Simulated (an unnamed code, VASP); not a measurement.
Two plane-wave programs on Hf3NbO2

INCAR

```
  ALGO = Normal
  EDIFF = 1E-6
  ENCUT = 520
  GGA = PE
  ISIF = 2
  ISMEAR = 0
  LASPH = T
  LCHARG = F
  LREAL = F
  LWAVE = F
  NBANDS = 36
  NELM = 100
  PREC = Accurate
  SIGMA = 0.1
```

The input KPOINTS:

```
k-points
0
Gamma
  6 6 2
```

File POSCAR:

```
Hf3NbO2
1.0
    3.2859514900      0.0000000000      0.0000000000
    0.0000000000      3.2859514900      0.0000000000
    0.0000000000      0.0000000000     10.4050104100
Hf Nb O
3 1 2
Direct
    0.5000000000      0.5000000000      0.1787200000
    0.5000000000      0.5000000000      0.5000000000
    0.5000000000      0.5000000000      0.8212800000
    0.0000000000      0.0000000000      0.0000000000
    0.0000000000      0.0000000000      0.3334420000
    0.0000000000      0.0000000000      0.6665580000
```

Input for the unnamed code:

```yaml
crystal:
  lattice:
    - [3.28595149, 0.0, 0.0]
    - [0.0, 3.28595149, 0.0]
    - [0.0, 0.0, 10.40501041]
  atoms:
    - { symbol: Hf, position: [0.5, 0.5, 0.17872] }
    - { symbol: Hf, position: [0.5, 0.5, 0.5] }
    - { symbol: Hf, position: [0.5, 0.5, 0.82128] }
    - { symbol: Nb, position: [0.0, 0.0, 0.0] }
    - { symbol: O, position: [0.0, 0.0, 0.333442] }
    - { symbol: O, position: [0.0, 0.0, 0.666558] }
basis:
  ecutwfc: 420
kpoints:
  mp_grid: { grid: [6, 6, 2] }
hamiltonian:
  xc: pbe
scf:
  occupations: { method: gaussian, width: 0.1 }
  lower_state_search: "off"
output:
  forces: true
  stress: true
  eigenvalues: true
```

Change from the starting cell: species swapped into the Pr3MgAl2 type (P4/mmm, No. 123).

Alike in both runs: task single point; functional PBE; k mesh 6 × 6 × 2; occupations gaussian, width 0.1 eV; no spin polarisation.

|  | VASP | unnamed code |
| --- | --- | --- |
| version | VASP 6.6.1 | unnamed code |
| potentials or method | VASP PAW PBE potentials, release 64 (Hf_pv, Nb_sv, O) | scalar-relativistic, plane waves, PAW |
| plane-wave cutoff (eV) | 520 | 420 |
| valence electrons in the cell | 55 | 103 |

The unnamed code gave:

| Property | Result |
| --- | --- |
| gap on the k mesh at the Fermi level (eV) | none |
| pressure (GPa) | -17.8 |
| traceless stress, the component that is largest in VASP (GPa) | 3.10 |
| rms of the force components (eV/Å) | 0.337 |

**Question.** What did VASP give for the same quantities?

**Answer.** gap on the k mesh at the Fermi level (eV): none; pressure (GPa): -18.5; traceless stress, the component that is largest in VASP (GPa): 3.08; rms of the force components (eV/Å): 0.332.

Atom by atom the forces differ by 0.005 eV/Å (rms over components). A gap of «none» marks a metal or a gap that the smearing closes. VASP's potentials hold 55 valence electrons a cell and the unnamed code's 103, so a difference there can come from the potentials and not from the codes.

Spin-orbit coupling is off throughout.

Cost of the runs:

- unnamed code: 7 s of wall time on 1 thread of an Arm Neoverse V2, started by `dft run input.yaml --threads 1 --pin off --max-ram 2560MiB --backend cpu --events-out ev --progress --plain --runs-dir out`.

Each run was timed once on a shared host, so it is rough. A run may also have computed things that aren't shown. The unnamed code was a development build.
